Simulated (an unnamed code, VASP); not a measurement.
## Ga4AsP3: VASP beside the unnamed code

```
Ga P As
1.0
     3.93467    0.00000    0.00000
     0.00000    3.93467    0.00000
     0.00000    0.00000   11.12960
Ga P As
4 3 1
Cartesian
  1.9673 0.0000 9.6601
  0.0000 1.9673 6.9289
  1.9673 0.0000 4.2007
  0.0000 1.9673 1.4695
  0.0000 0.0000 5.5648
  1.9673 1.9673 2.8342
  1.9673 1.9673 8.2954
  0.0000 0.0000 0.0000
```

Alike in both runs: task single point; functional PBE; k mesh 4 × 4 × 2; occupations gaussian, width 0.1 eV; no spin polarisation.

```csv
,VASP,unnamed code
version,VASP 6.6.1,unnamed code
potentials or method,"VASP PAW PBE potentials, release 64 (Ga_d, P, As)","scalar-relativistic, plane waves, PAW"
plane-wave cutoff (eV),520,420
valence electrons in the cell,72,82
```

```csv
,VASP,unnamed code,unnamed code less VASP
gap on the k mesh at the Fermi level (eV),1.16,1.16,+0.002
least direct gap on the mesh (eV),1.16,1.16,+0.002
pressure (GPa),0.1,0.1,-0.05
"traceless stress, the component that is largest in VASP (GPa)",-0.60,-0.60,-0.001
```

The functional is the same, so the differences come from potentials, cutoffs and numerics. VASP's potentials hold 72 valence electrons a cell and the unnamed code's 82, so a difference there can come from the potentials and not from the codes.

Time and hardware:

- unnamed code: 2.5 s of wall time on 4 threads of an Arm Neoverse V2, started by `dft run input.yaml --threads 4 --pin off --max-ram 8192MiB --backend cpu --events-out ev --progress --plain --runs-dir out`.

Each time is that of a single run on a shared host, so it is rough. A time includes anything else that the run computed. The unnamed code was a development build. These times show the scale of the cost.
